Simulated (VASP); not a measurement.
# AlAs: single point with PBE+D3(BJ)

The system is AlAs, a slab with vacuum.

```xyz
4
Lattice="4.0382 0.0000 0.0000 -2.0191 3.4972 0.0000 0.0000 0.0000 18.4173" Properties=species:S:1:pos:R:3 pbc="T T T"
Al    0.0000    2.3314    4.9586
Al    3.3651    0.3886    8.9573
As    2.0191    1.1657    4.5000
As    1.3461    1.5543    8.4986
```

This cell differs from its parent crystal: layers slid over each other.

| Quantity | Value |
| --- | --- |
| Program | VASP 6.6.1 |
| Task | single point |
| Functional | PBE |
| Dispersion | D3(BJ) |
| Potentials or basis | VASP PAW PBE potentials, release 64 (Al, As) |
| Cutoff | 400 eV |
| k mesh | 9 × 9 × 1 |
| Occupations | gaussian, width 0.05 eV |
| Spin | no spin polarisation |
| Dipole correction | yes |
| Further INCAR settings | ALGO = Normal; EDIFF = 1e-06; NBANDS = 16; NELMDL = -8 |

```
Largest force              : 0.168 eV/Å
Band gap on the k mesh     : 0.87 eV (least direct gap 1.08 eV)
Dispersion energy per atom : -0.185 eV
```

Forces in eV/Å, atoms in the order of the input:
```
Al   0.005 -0.003  0.096
Al   0.026 -0.015  0.057
As   0.106 -0.061 -0.095
As  -0.137  0.079 -0.058
```

Levels at points of the mesh, in eV from the valence-band top:
```csv
k point,band 4,band 5,band 6,band 7,band 8,band 9,band 10,band 11,band 12,band 13
"(0.00, 0.00, 0.00)",-1.87,-1.50,-1.49,-0.70,-0.70,0.87,1.79,2.87,3.80,3.80
```

It used 110 s of CPU time on 1 thread of Intel Xeon 8481C (shared host).

Caveat: the cell differs from its parent crystal (layers slid over each other).
